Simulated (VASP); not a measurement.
A run of VASP 6.6.1 is set up as follows.

The input INCAR:

```
PREC = Accurate
ENCUT = 520
EDIFF = 1E-6
ISMEAR = -1
SIGMA = 0.05
LREAL = F
LASPH = T
NELM = 120
ALGO = Normal
ISIF = 2
LWAVE = F
LCHARG = T
GGA = PS
LELF = T
LVHAR = T
NBANDS = 62
GGA_COMPAT = F
NELMDL = -8
```

The input KPOINTS:

```
regular mesh
0
Gamma
  3 3 1
```

Contents of POSCAR:

```
H4C16Cl3
1.0
    5.0487420000      0.0000000000      0.0000000000
    2.5243710000      4.3723390000      0.0000000000
    0.0000000000      0.0000000000     18.4864260000
H C Cl
4 16 3
Direct
    0.1666721879      0.1666613682      0.0540937442
    0.6666779319      0.1666613682      0.0540937442
    0.1666715721      0.6666683439      0.0540937442
    0.6666575092      0.6666683439      0.0540937442
    0.1666721879      0.1666613682      0.1135968629
    0.6666779319      0.1666613682      0.1135968629
    0.1666715721      0.6666683439      0.1135968629
    0.6666575092      0.6666683439      0.1135968629
   -0.1666613682      0.3333227364      0.1414713693
    0.3333443758      0.3333227364      0.1414713693
   -0.1666619840      0.8333297121      0.1414713693
    0.3333437600      0.8333297121      0.1414713693
   -0.1684597668      0.3430200632      0.2265283728
    0.3213621435      0.3513451267      0.2234991231
   -0.1625277640      0.8376980833      0.2253166729
    0.3284313663      0.8361428517      0.2283729694
   -0.0115190640      0.0159868665      0.2501727484
    0.5029341464      0.0061065713      0.2521958544
    0.0067533652      0.5066624523      0.2496318109
    0.4998180390      0.5094527208      0.2551169166
    0.4992851447     -0.0001829684      0.3485854973
   -0.0148459961      0.5229237715      0.3504138658
    0.5022092385      0.4912016200      0.3507546564
```

Potentials or basis: VASP PAW PBE potentials, release 64 (H, C, Cl).

Command:

```console
$ cat potpaw_PBE.64/H/POTCAR potpaw_PBE.64/C/POTCAR potpaw_PBE.64/Cl/POTCAR > POTCAR
$ mpirun -np 1 vasp_std > vasp.out
```

(1) Estimate the largest force.

(2) What does it give for the band gap on the k mesh?

Answers

(1) 3.999 eV/Å.

(2) zero (an odd number of electrons rules out a gap without spin polarisation).

Caveat: the k points lie up to 0.48 Å⁻¹ apart, too coarse for converged energies and pressures of a metal; the atoms stand as in a frame of molecular dynamics; there is no dipole correction, which matters where the two faces differ; the PAW data sets were made with another functional, which shifts forces and pressure a little; an odd number of electrons without spin polarisation forces a metal; a magnetic or distorted state may lie lower.

Timing: the PBEsol single point behind this (23 atoms in its input) needed 12 min of wall time on one MPI rank of Intel Xeon 8259CL. The host was shared, so the time is rough.
